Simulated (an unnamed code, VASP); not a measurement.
# One calculation of BaZrO3, two programs

```xyz
5
Lattice="4.1000 0.0000 0.0000 0.0000 4.1000 0.0000 0.0000 0.0000 4.1000" Properties=species:S:1:pos:R:3 pbc="T T T"
Ba    0.0000    0.0000    0.0000
Zr    2.0500    2.0500    2.0500
O     2.0500    0.0000    2.0500
O     2.0500    2.0500    0.0000
O     0.0000    2.0500    2.0500
```

Change from the starting cell: equal strain along all axes, cell held, atoms relaxed: -3.0 %.

Alike in both runs: task single point; functional PBE; k mesh 6 × 6 × 6; occupations gaussian, width 0.02 eV; no spin polarisation.

```csv
,VASP,unnamed code
version,VASP 6.6.1,unnamed code
potentials or method,"VASP PAW PBE potentials, release 64 (Ba_sv, Zr_sv, O_h)","scalar-relativistic, plane waves, PAW"
plane-wave cutoff (eV),1340,420
valence electrons in the cell,40,40
```

|  | VASP | unnamed code | unnamed code less VASP |
| --- | --- | --- | --- |
| gap on the k mesh at the Fermi level (eV) | 3.33 | 3.39 | +0.055 |
| least direct gap on the mesh (eV) | 3.46 | 3.49 | +0.025 |
| pressure (GPa) | 18.0 | 16.8 | -1.21 |

The functional is the same, so the differences come from potentials, cutoffs and numerics.

Spin-orbit coupling is off throughout.

Cost of the runs:

|  | VASP | unnamed code |
| --- | --- | --- |
| wall time | not given | 3.8 s |
| run on | 1 core | 1 thread |
| processor | Intel Xeon Platinum 8259CL (Skylake/Cascade Lake) | AMD EPYC 7R43 (Zen 3) |
| launch command | `mpirun -np 1 vasp_std > vasp.out` | `dft run input.yaml --threads 1 --pin off --max-ram 2560MiB --backend cpu --events-out ev --progress --plain --runs-dir out` |

Each run was timed once on a shared host, so it is rough. A time includes anything else that the run computed. The unnamed code was a development build.
